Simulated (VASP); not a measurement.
# PtSe2 in VASP: further runs, part 2 of 2

VASP 6.6.1.

## (5) Single point, HSE06 (uniaxial x strain -2.0%)

The input, POSCAR:

```
PtSe2
1.0
    3.6287314212      0.0000000000      0.0000000000
   -1.8143657106      3.2067077492      0.0000000000
    0.0000000000      0.0000000000     30.0620632936
Pt Se
1 2
Direct
    0.0000000000      0.0000000000      0.2993806484
    0.3310976374      0.6621952748      0.3439054858
    0.6689023626      0.3378047252      0.2548558110
```

The input, INCAR.step1:

```
PREC = Accurate
ENCUT = 520
EDIFF = 1E-5
ISMEAR = 0
SIGMA = 0.01
LREAL = False
LASPH = True
NELM = 80
ALGO = Normal
ISIF = 2
LWAVE = True
LCHARG = False
LDIPOL = True
IDIPOL = 3
DIPOL = 0.5 0.5 0.299
GGA = PE
NBANDS = 18
```

The input, INCAR.step2:

```
PREC = Accurate
ENCUT = 520
EDIFF = 1E-6
ISMEAR = 0
SIGMA = 0.01
LREAL = False
LASPH = True
NELM = 80
ALGO = Normal
ISIF = 2
LWAVE = False
LCHARG = False
LDIPOL = True
IDIPOL = 3
DIPOL = 0.5 0.5 0.299
GGA = PE
LHFCALC = True
HFSCREEN = 0.2079
PRECFOCK = Normal
ISTART = 1
NBANDS = 18
```

The input, KPOINTS:

```
regular mesh
0
Gamma
  6 6 1
```

Potentials or basis: VASP PAW PBE potentials, release 64 (Pt, Se).

On the command line:

```bash
cat potpaw_PBE.64/Pt/POTCAR potpaw_PBE.64/Se/POTCAR > POTCAR
cp INCAR.step1 INCAR
mpirun -np 1 vasp_std > vasp.out
cp INCAR.step2 INCAR
mpirun -np 1 vasp_std > vasp.out
```

OUTCAR:

```text
PREC = Accurate
   ENCUT = 520
   EDIFF = 1E-6
   ISMEAR = 0
   LREAL = False
   LASPH = True
   NELM = 80
   ISIF = 2
   GGA = PE
   LHFCALC = True
   HFSCREEN = 0.2079
   PRECFOCK = Normal
   ISTART = 1

 ion  position               nearest neighbor table
   1  0.000  0.000  0.299-   2 2.50   2 2.50   3 2.50   3 2.50   2 2.51   3 2.51
   2  0.331  0.662  0.344-   1 2.50   1 2.50   1 2.51
   3  0.669  0.338  0.255-   1 2.50   1 2.50   1 2.51

  LATTYP: Found a base centered orthorhombic cell.
 ALAT       =     3.6287314212
 B/A-ratio  =     1.7673987832
 C/A-ratio  =     8.2844553107

  Lattice vectors:

 A1 = (   1.8143657106,  -3.2067077492,   0.0000000000)
 A2 = (   1.8143657106,   3.2067077492,   0.0000000000)
 A3 = (   0.0000000000,   0.0000000000,  30.0620632936)

Analysis of symmetry for initial positions (statically):
=====================================================================
 Subroutine PRICEL returns:
 Original cell was already a primitive cell.

 Routine SETGRP: Setting up the symmetry group for a
 base centered orthorhombic supercell.

 Subroutine GETGRP returns: Found  4 space group operations
 (whereof  2 operations were pure point group operations)
 out of a pool of  8 trial point group operations.

The static configuration has the point symmetry C_1h.
 The point group associated with its full space group is C_2h.

Analysis of symmetry for dynamics (positions and initial velocities):
=====================================================================
 Subroutine PRICEL returns:
 Original cell was already a primitive cell.

 Routine SETGRP: Setting up the symmetry group for a
 base centered orthorhombic supercell.

 Subroutine GETGRP returns: Found  4 space group operations
 (whereof  2 operations were pure point group operations)
 out of a pool of  8 trial point group operations.

The dynamic configuration has the point symmetry C_1h.
 The point group associated with its full space group is C_2h.

 Subroutine INISYM returns: Found  4 space group operations
 (whereof  2 operations are pure point group operations),
 and found     1 'primitive' translations

----------------------------------------------------------------------------------------

                                     Primitive cell

  volume of cell :     349.8106

  direct lattice vectors                    reciprocal lattice vectors
     3.628731421  0.000000000  0.000000000     0.275578400  0.155923158  0.000000000
    -1.814365711  3.206707749  0.000000000     0.000000000  0.311846317  0.000000000
     0.000000000  0.000000000 30.062063294     0.000000000  0.000000000  0.033264516

  length of vectors
     3.628731421  3.684412778 30.062063294     0.316631467  0.311846317  0.033264516

  position of ions in fractional coordinates (direct lattice)
     0.000000000  0.000000000  0.299380648
     0.331097637  0.662195275  0.343905486
     0.668902363  0.337804725  0.254855811

  ion indices of the primitive-cell ions
[... 44 lines left out ...]
  0.333333  0.333333  0.000000      2.000000
  0.000000  0.500000  0.000000      1.000000
   k-points           NKPTS =     13   k-points in BZ     NKDIM =     36   number of bands    NBANDS=     18
   number of dos      NEDOS =    301   number of ions     NIONS =      3
   total plane-waves  NPLWV = 175616
   dimension x,y,z NGX =    28 NGY =   28 NGZ =  224
   dimension x,y,z NGXF=    56 NGYF=   56 NGZF=  448
   ions per type =               1   2
   NGX,Y,Z   is equivalent  to a cutoff of  12.83, 12.63, 12.39 a.u.
   NGXF,Y,Z  is equivalent  to a cutoff of  25.66, 25.27, 24.77 a.u.
 SYSTEM =  unknown system
   PREC   = accura    normal or accurate (medium, high low for compatibility)
   ISTART =      1    job   : 0-new  1-cont  2-samecut
   ICHARG =      0    charge: 1-file 2-atom 10-const
   ISPIN  =      1    spin polarized calculation?
   LNONCOLLINEAR =      F non collinear calculations
   LSORBIT =      F    spin-orbit coupling
   LASPH  =      T    aspherical Exc in radial PAW
   ENCUT  =  520.0 eV  38.22 Ry    6.18 a.u.   6.75  6.85 55.90*2*pi/ulx,y,z
   NELM   =     80;   NELMIN=  2; NELMDL=  0     # of ELM steps
   EDIFF  = 0.1E-05   stopping-criterion for ELM
   LREAL  =      F    real-space projection
   EDIFFG = 0.1E-04   stopping-criterion for IOM
   NSW    =      0    number of steps for IOM
   IBRION =     -1    ionic relax: 0-MD 1-quasi-New 2-CG
   NFREE  =      0    steps in history (QN), initial steepest desc. (CG)
   ISIF   =      2    stress and relaxation
   ISYM   =      3    0-nonsym 1-usesym 2-fastsym
   POTIM  = 0.5000    time-step for ionic-motion
   TEBEG  =    0.0;   TEEND  =   0.0 temperature during run
   PSTRESS=    0.0 pullay stress
   NELECT =      22.0000    total number of electrons
   NUPDOWN=      -1.0000    fix difference up-down
   EMIN   =  10.00;   EMAX   =-10.00  energy-range for DOS
   EFERMI =   0.00;   METHOD = LEGACY
   ISMEAR =     0;   SIGMA  =   0.01  broadening in eV -4-tet -1-fermi 0-gaus
   EFERMI_NEDOS =   21; number of points for ismear=-14 and -15
   IALGO  =     38    algorithm
   IMIX   =      1    mixing-type and parameters
     AMIX     =   0.40;   BMIX     =  1.00
     AMIX_MAG =   1.60;   BMIX_MAG =  1.00
  volume/ion in A,a.u.               =     116.60       786.88
  Fermi-wavevector in a.u.,A,eV,Ry     =   0.651036  1.230279  5.766793  0.423847
  Thomas-Fermi vector in A             =   1.720506
   LORBIT       =      0    0 simple, 1 ext, 2 COOP (PROOUT), +10 PAW based schemes
   GGA     = PE    functional components
   LHFCALC =     T    Hartree Fock is set to
   PRECFOCK=normal    Normal, Fast or Accurate (Low or Medium for compatibility)
   ENCUT4O =  -1.0   cutoff for four orbital integrals eV
   NKREDX  =     1    reduce k-point grid by
   NKREDY  =     1    reduce k-point grid by
   NKREDZ  =     1    reduce k-point grid by
   AEXX    =    0.2500 exact exchange contribution
   HFSCREEN=    0.2079 screening length (either q_TF or 0.3 A-1)
   HFSCREENC=   0.2079 screening length for correlation (either q_TF or 0.3 A-1)
   ENCUTFOCK=  -1.0 apply spherical cutoff to Coloumb kernel
   IVDW    =     0    specifies the selected vdW correction
   LEPSILON=     F    determine dielectric tensor
   LRPA    =     F    only Hartree local field effects (RPA)
 non-spin polarized calculation
 Gauss-broadening in eV      SIGMA  =   0.01
  energy-cutoff  :      520.00
  volume of cell :      349.81
 maximum number of plane-waves:      9474
  NGX = 24; NGY = 24; NGZ =180

 number of electron      22.0000002 magnetization

 dipolmoment           0.000000      0.000000      0.000004 electrons x Angstroem

 Free energy of the ion-electron system (eV)
  ---------------------------------------------------
  ext. energy  EPLUGINS =         0.00000000
  ---------------------------------------------------
  free energy    TOTEN  =       -17.26806726 eV

  energy without entropy =      -17.26806726  energy(sigma->0) =      -17.26806726

 E-fermi :  -3.9975     XC(G=0):  -1.9839

 val. band max:       -4.0411863690   @ k =   0.0000   0.0000   0.0000
 cond. band min:      -1.9876312943   @ k =   0.0000   0.1667   0.0000
 fundamental gap:      2.0535550747
 Fermi energy:        -3.9974694597

 k-point     1 :       0.0000    0.0000    0.0000
  band No.  band energies     occupation
      1     -19.7422      2.00000
      2     -17.7658      2.00000
      3     -10.2879      2.00000
      4     -10.0181      2.00000
      5      -9.9355      2.00000
      6      -7.9914      2.00000
[... 250 lines left out ...]
      5      -9.0189      2.00000
      6      -8.5081      2.00000
[... 10 lines left out ...]
     17       4.7384      0.00000
     18       5.1189      0.00000

------------------------ aborting loop because EDIFF is reached ----------------------------------------

 vacuum level on the upper side and lower side of the slab       (xc-potential included)        -0.060        -0.060

  FORCE on cell =-STRESS in cart. coord.  units (eV):
  Direction    XX          YY          ZZ          XY          YZ          ZX
  --------------------------------------------------------------------------------------
  -------------------------------------------------------------------------------------
  Total        0.3990236     -0.4985774     -0.7828283      0.0000000      0.0012911      0.0000000
  in kB        1.8275793     -2.2835483     -3.5854538      0.0000000      0.0059134      0.0000000
  external PRESSURE =      -1.3471409 kB  Pullay stress =       0.0000000 kB

 VOLUME and BASIS-vectors are now :
 -----------------------------------------------------------------------------
  energy-cutoff  :      520.00
  volume of cell :      349.81
      direct lattice vectors                 reciprocal lattice vectors
     3.628731421  0.000000000  0.000000000     0.275578400  0.155923158  0.000000000
    -1.814365711  3.206707749  0.000000000     0.000000000  0.311846317  0.000000000
     0.000000000  0.000000000 30.062063294     0.000000000  0.000000000  0.033264516

 POSITION                                       TOTAL-FORCE (eV/Angst)
 -----------------------------------------------------------------------------------
      0.00000      0.00000      9.00000         0.000000      0.000000      0.000000
      0.00000      2.12347     10.33851        -0.000000      0.000464     -0.290820
      1.81437      1.08324      7.66149         0.000000     -0.000464      0.290820
 -----------------------------------------------------------------------------------
    total drift:                                0.000000     -0.000005      0.000100

  FREE ENERGIE OF THE ION-ELECTRON SYSTEM (eV)
  ---------------------------------------------------
  free  energy   TOTEN  =       -17.2680672632 eV

  energy  without entropy=      -17.2680672632  energy(sigma->0) =      -17.26806726

 vacuum level on the upper side and lower side of the slab         1.864         1.865
```

Run time: 44 min. Hardware: 1 thread of Intel Xeon Platinum 8259CL at 2.50GHz (Skylake/Cascade Lake), shared host; peak memory 0.69 GiB.

Results:

```
Free energy            : -17.2681 eV
Largest force          : 0.291 eV/Å
Band gap on the k mesh : 2.05 eV (least direct gap 2.21 eV)
```

Forces in eV/Å, atoms in the order of the input:
```
Pt   0.000  0.000  0.000
Se   0.000  0.000 -0.291
Se   0.000  0.000  0.291
```

Levels at points of the mesh, in eV from the valence-band top:
```csv
k point,band 7,band 8,band 9,band 10,band 11,band 12,band 13,band 14,band 15,band 16
"(0.00, 0.00, 0.00)",-3.86,-2.04,-0.93,-0.16,0.00,3.51,3.53,5.12,5.61,5.94
"(0.50, 0.00, 0.00)",-3.36,-3.18,-2.71,-2.18,-1.84,3.01,3.26,5.36,6.79,8.17
"(0.00, 0.50, 0.00)",-3.35,-3.20,-2.80,-1.98,-1.97,2.97,3.29,5.46,6.95,8.14
```

Caveat: the cell differs from its parent crystal (uniaxial x strain -2.0%); the PAW data sets were made with another functional, which shifts forces and pressure a little; spin-orbit coupling is left out, which moves the levels of the heavy elements.

## (6) Overview

| level | cell | k mesh | smearing | grid for exact exchange (PRECFOCK) | share of exact exchange | screening parameter | gap on the mesh (eV) | largest force (eV/Å) |
| --- | --- | --- | --- | --- | --- | --- | --- | --- |
| PBE | a = 3.740, b = 3.712, c = 30.062 Å, angles 90.0, 90.0, 120.2°, 3 atoms, uniaxial x strain +1.0% | 12 × 12 × 1 | fermi-dirac 0.02 eV | - | - | - | 1.36 | 0.17 |
| PBE | a = 3.777, b = 3.721, c = 30.062 Å, angles 90.0, 90.0, 120.5°, 3 atoms, uniaxial x strain +2.0% | 12 × 12 × 1 | fermi-dirac 0.02 eV | - | - | - | 1.34 | 0.16 |
| r2SCAN | a = 3.740, b = 3.712, c = 30.062 Å, angles 90.0, 90.0, 120.2°, 3 atoms, uniaxial x strain +1.0% | 12 × 12 × 1 | gaussian 0.01 eV | - | - | - | 1.58 | 0.01 |
| HSE06 | a = 3.629, b = 3.684, c = 30.062 Å, angles 90.0, 90.0, 119.5°, 3 atoms, uniaxial x strain -2.0% | 6 × 6 × 1 | gaussian 0.01 eV | Normal | 0.25 | 0.2079 1/Å | 2.05 | 0.29 |

Alike in all rows: task single point; potentials or basis VASP PAW PBE potentials, release 64 (Pt, Se); no spin polarisation; cutoff (eV) 520.

Caveats: spin-orbit coupling is left out, which moves the levels of the heavy elements; the PAW data sets were made with another functional, which shifts forces and pressure a little (at least some runs).

Absolute energies hang on the potentials; compare differences alone.
